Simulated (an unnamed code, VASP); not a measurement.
**CdSe in VASP and in the unnamed code**

Contents of POSCAR:

```
CdSe
1.0
    0.0000000000      3.0042280000      3.0042280000
    3.0042280000      0.0000000000      3.0042280000
    3.0042280000      3.0042280000      0.0000000000
Cd Se
1 1
Direct
    0.0000000000      0.0000000000      0.0000000000
    0.2500000000      0.2500000000      0.2500000000
```

The input INCAR.step1:

```
SYSTEM = CdSe
ALGO = Normal ; EDIFF = 1E-5
ENCUT = 550 ; GGA = PE
GGA_COMPAT = .FALSE. ; ISMEAR = -1
LASPH = .TRUE. ; LCHARG = .FALSE.
LREAL = .FALSE. ; LWAVE = .TRUE.
NBANDS = 16 ; NELM = 120
PREC = Accurate ; SIGMA = 0.1
```

The input INCAR.step2:

```
SYSTEM = CdSe
ALGO = Normal ; EDIFF = 1E-6
ENCUT = 550 ; GGA_COMPAT = .FALSE.
ISIF = 2 ; ISMEAR = -1
ISTART = 1 ; LASPH = .TRUE.
LCHARG = .FALSE. ; LMIXTAU = .TRUE.
LREAL = .FALSE. ; LWAVE = .FALSE.
METAGGA = R2SCAN ; NBANDS = 16
NELM = 120 ; PREC = Accurate
SIGMA = 0.1
```

The input KPOINTS:

```
k-points
0
G
  7 7 7
  0 0 0
```

Input for the unnamed code:

```yaml
crystal:
  lattice:
    - [0.0, 3.004228, 3.004228]
    - [3.004228, 0.0, 3.004228]
    - [3.004228, 3.004228, 0.0]
  atoms:
    - { symbol: Cd, position: [0.0, 0.0, 0.0] }
    - { symbol: Se, position: [0.25, 0.25, 0.25] }
  symmetry: { tolerance: 0.0003 }
kpoints:
  mp_grid: { grid: [7, 7, 7], shift: [0, 0, 0] }
  band_path:
    path:
      - [0.0, 0.0, 0.0]
      - [-0.5, -0.5, 0.0]
      - [-0.375, -0.375, 0.25]
      - [-0.375, 0.0, 0.375]
      - [0.0, 0.0, 0.0]
      - [0.0, 0.0, 0.5]
      - [-0.5, -0.25, 0.25]
      - [-0.5, -0.5, 0.0]
    npoints: 8
magnetization:
  spin_polarized: false
scf:
  occupations: { method: fermi_dirac }
  lower_state_search: "off"
  max_iter: 200
hamiltonian:
  pseudopotentials: { kind: paw }
  xc: r2scan
basis:
  ecutwfc: 500
  fft_grid_basis: typed
output:
  forces: true
  stress: true
  eigenvalues: true
  bader: true
  populations: true
  elf: true
  write_potential: true
  volumetric_format: npy
  dos:
    e_range: [-12, 8]
    de: 0.05
    projected: { site_lists: { Cd: [Cd], Se: [Se] } }
checkpoint:
  read: saved_state
```

Alike in both runs: task single point; functional r2SCAN; k mesh 7 × 7 × 7; no spin polarisation.

```csv
,VASP,unnamed code
version,VASP 6.6.1,unnamed code
potentials or method,"VASP PAW PBE potentials, release 64 (Cd, Se), cutoff 550 eV",PAW plane waves
occupations,"fermi-dirac, width 0.1 eV",fermi-dirac
valence electrons in the cell,18,36
```

|  | VASP | unnamed code | unnamed code less VASP |
| --- | --- | --- | --- |
| pressure (GPa) | 4.0 | 3.7 | -0.30 |

VASP's potentials were made for PBE, not for r2SCAN. VASP's potentials hold 18 valence electrons a cell and the unnamed code's 36, so a difference there can come from the potentials and not from the codes.
